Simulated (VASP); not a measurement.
The system is HoS4.

```xyz
5
Lattice="4.2786 0.0000 0.0000 -2.1393 3.7054 0.0000 0.0000 0.0000 8.8484" Properties=species:S:1:pos:R:3 pbc="T T T"
Ho    0.0000    0.0000    4.4242
S     0.0000    0.0000    6.9622
S     0.0000    0.0000    1.8862
S     0.0000    2.4703    2.7247
S     2.1393    1.2351    6.1237
```

The cell was generated, and may not be a known phase.

| Property | Result |
| --- | --- |
| Program | VASP 6.6.1 |
| Task | relaxation of cell and atoms |
| Functional | PBE |
| Potentials or basis | VASP PAW PBE potentials, release 64 (Ho_3, S), 4f in core |
| Cutoff | 500 eV |
| k mesh | 12 × 12 × 4 |
| Occupations | gaussian, width 0.1 eV |
| Spin | no spin polarisation |

At the start: pressure 0.1 GPa; volume 28.06 Å³/atom.

Where does the relaxation end?

Over 28 steps the energy falls by 2.5 meV/atom and the volume is 29.46 Å³/atom (+5.0 %); space group P-3m1 (No. 164, to 0.1 Å) before and after.

The path:
```
step  energy change (eV)  largest force (eV/Å)  pressure (GPa)  volume (Å³)
   1              0.0000                0.1143            0.12       140.28
   2             -0.0019                0.1020           -0.23       140.70
   3             -0.0021                0.1046           -0.16       140.60
   4             -0.0035                0.0785           -0.01       140.20
   5             -0.0041                0.0432            0.19       139.65
   6             -0.0053                0.0398            0.12       140.12
   7             -0.0062                0.0699           -0.06       141.51
   8             -0.0063                0.0615           -0.02       141.15
   9             -0.0069                0.0269            0.06       141.31
  10             -0.0073                0.0199            0.16       141.53
  11             -0.0075                0.0169            0.15       141.64
  12             -0.0082                0.0130            0.11       141.94
  13             -0.0092                0.0109            0.04       142.56
  14             -0.0105                0.0458           -0.09       143.79
  15             -0.0104                0.1122           -0.33       146.24
  16             -0.0109                0.0733           -0.20       144.89
  17             -0.0113                0.0595           -0.16       145.13
  18             -0.0120                0.0172           -0.05       145.85
  19             -0.0114                0.0806            0.20       147.27
  20             -0.0121                0.0189            0.03       146.26
  21             -0.0121                0.0186            0.02       146.23
  22             -0.0120                0.0176           -0.01       146.04
  23             -0.0121                0.0183            0.02       146.19
  24             -0.0121                0.0178            0.01       146.27
  25             -0.0121                0.0159            0.00       146.51
  26             -0.0122                0.0122           -0.03       147.01
  27             -0.0122                0.0099           -0.02       147.08
  28             -0.0123                0.0052            0.01       147.29
```

Final structure:
```yaml
crystal:
  lattice:
    - [4.27343, 0.00000, 0.00000]
    - [-2.13671, 3.70090, 0.00000]
    - [0.00000, 0.00000, 9.31278]
  atoms:
    - { symbol: Ho, position: [0.00000, 0.00000, 0.50000] }
    - { symbol: S, position: [0.00000, 0.00000, 0.77369] }
    - { symbol: S, position: [0.00000, 0.00000, 0.22631] }
    - { symbol: S, position: [0.33333, 0.66667, 0.32043] }
    - { symbol: S, position: [0.66667, 0.33333, 0.67957] }
```

Caveat: this functional lacks dispersion, which binds layers or chains, so the pressure and a relaxed spacing across them are unreliable; the run has no spin polarisation.

Run time: the PBE cell relaxation behind this (5 atoms in its input) took 38 min of wall time on one MPI rank of AMD EPYC 9R45 (Zen 5). Launch command: `mpirun -np 1 vasp_std > vasp.out`. The host was shared, so the time is rough.
